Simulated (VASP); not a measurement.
BaCaS2:

```
CELL_PARAMETERS angstrom
4.24709 0.00000 0.00000
0.00000 4.24709 0.00000
0.00000 0.00000 6.00629
ATOMIC_POSITIONS crystal
Ba 0.00000 0.00000 0.50000
Ca 0.50000 0.50000 0.00000
S 0.00000 0.00000 0.00000
S 0.50000 0.50000 0.50000
```

```yaml
Program: VASP 6.6.1
Task: relaxation of cell and atoms
Functional: PBE
Potentials_or_basis: VASP PAW PBE potentials, release 64 (Ba_sv, Ca_sv, S)
Cutoff: 500 eV
k_mesh: 3 × 3 × 3
Occupations: gaussian, width 0.15 eV
Spin: no spin polarisation
```

At the start: pressure 4.2 GPa; volume 27.08 Å³/atom.

**Question.** How do energy, volume and symmetry change on relaxing?

**Answer.** Over 3 steps the energy falls by 26.6 meV/atom and the volume is 29.22 Å³/atom (+7.9 %); space group P4/mmm (No. 123, to 0.1 Å) before and after.

The path:
```csv
step,energy change (eV),largest force (eV/Å),pressure (GPa),volume (Å³)
1,0.0000,0.0000,4.25,108.34
2,-0.0948,0.0000,-1.16,119.99
3,-0.1063,0.0000,0.01,116.88
```

Final structure:
```xyz
4
Lattice="4.3593 0.0000 0.0000 0.0000 4.3593 0.0000 0.0000 0.0000 6.1505" Properties=species:S:1:pos:R:3 pbc="T T T"
Ba    0.0000    0.0000    3.0752
Ca    2.1797    2.1797    0.0000
S     0.0000    0.0000    0.0000
S     2.1797    2.1797    3.0752
```

Caveat: the k points lie up to 0.48 Å⁻¹ apart in the final cell.

Run time: the PBE cell relaxation behind this (4 atoms in its input) took 56 s of wall time on one MPI rank of Intel Xeon (Emerald Rapids). The command was `mpirun -np 1 vasp_std > vasp.out`. The host was shared with other jobs.
